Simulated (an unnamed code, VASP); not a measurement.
**Two plane-wave programs on W**

Contents of INCAR:

```
  ALGO = Normal
  EDIFF = 1E-6
  ENCUT = 500
  GGA = PE
  GGA_COMPAT = F
  ISIF = 2
  ISMEAR = 0
  LASPH = T
  LCHARG = F
  LREAL = F
  LWAVE = F
  NBANDS = 13
  NELM = 120
  PREC = Accurate
  SIGMA = 0.1
```

KPOINTS

```
k-points
0
Gamma
  8 8 8
```

File POSCAR:

```
W
1.0
   -1.6007500000      1.6007500000      1.6007500000
    1.6007500000     -1.6007500000      1.6007500000
    1.6007500000      1.6007500000     -1.6007500000
W
1
Direct
    0.0000000000      0.0000000000      0.0000000000
```

Input for the unnamed code:

```yaml
crystal:
  lattice:
    - [-1.60075, 1.60075, 1.60075]
    - [1.60075, -1.60075, 1.60075]
    - [1.60075, 1.60075, -1.60075]
  atoms:
    - { symbol: W, position: [0.0, 0.0, 0.0] }
basis:
  ecutwfc: 420
kpoints:
  mp_grid: { grid: [8, 8, 8] }
hamiltonian:
  xc: pbe
  pseudopotentials: { kind: paw, paw: { folder: soft_1 } }
scf:
  occupations: { method: gaussian, width: 0.1 }
output:
  forces: true
  stress: true
  eigenvalues: true
```

Alike in both runs: task single point; functional PBE; k mesh 8 × 8 × 8; occupations gaussian, width 0.1 eV; no spin polarisation.

```csv
,VASP,unnamed code
version,VASP 6.6.1,unnamed code
potentials or method,"VASP PAW PBE potentials, release 64 (W_sv)","scalar-relativistic, plane waves, PAW"
plane-wave cutoff (eV),500,420
valence electrons in the cell,14,14
```

The unnamed code gave:

- gap on the k mesh at the Fermi level (eV): none
- pressure (GPa): -4.6

Question: Estimate VASP's values.

Answer: gap on the k mesh at the Fermi level (eV): none; pressure (GPa): -4.2.

A gap of «none» marks a metal or a gap that the smearing closes.

Spin-orbit coupling is off throughout.

Time and hardware:

|  | unnamed code | VASP |
| --- | --- | --- |
| wall time | 0.68 s | not given |
| run on | 4 threads | 1 core |
| processor | Arm Neoverse V2 | Intel Xeon 8259CL |
| launch command | `dft run input.yaml --threads 4 --pin off --max-ram 10240MiB --backend cpu --events-out ev --progress --plain --runs-dir out` | `mpirun -np 1 vasp_std > vasp.out` |

Each time is that of a single run on a shared host, so it is rough. A run may also have computed things that aren't shown. The unnamed code was a development build.
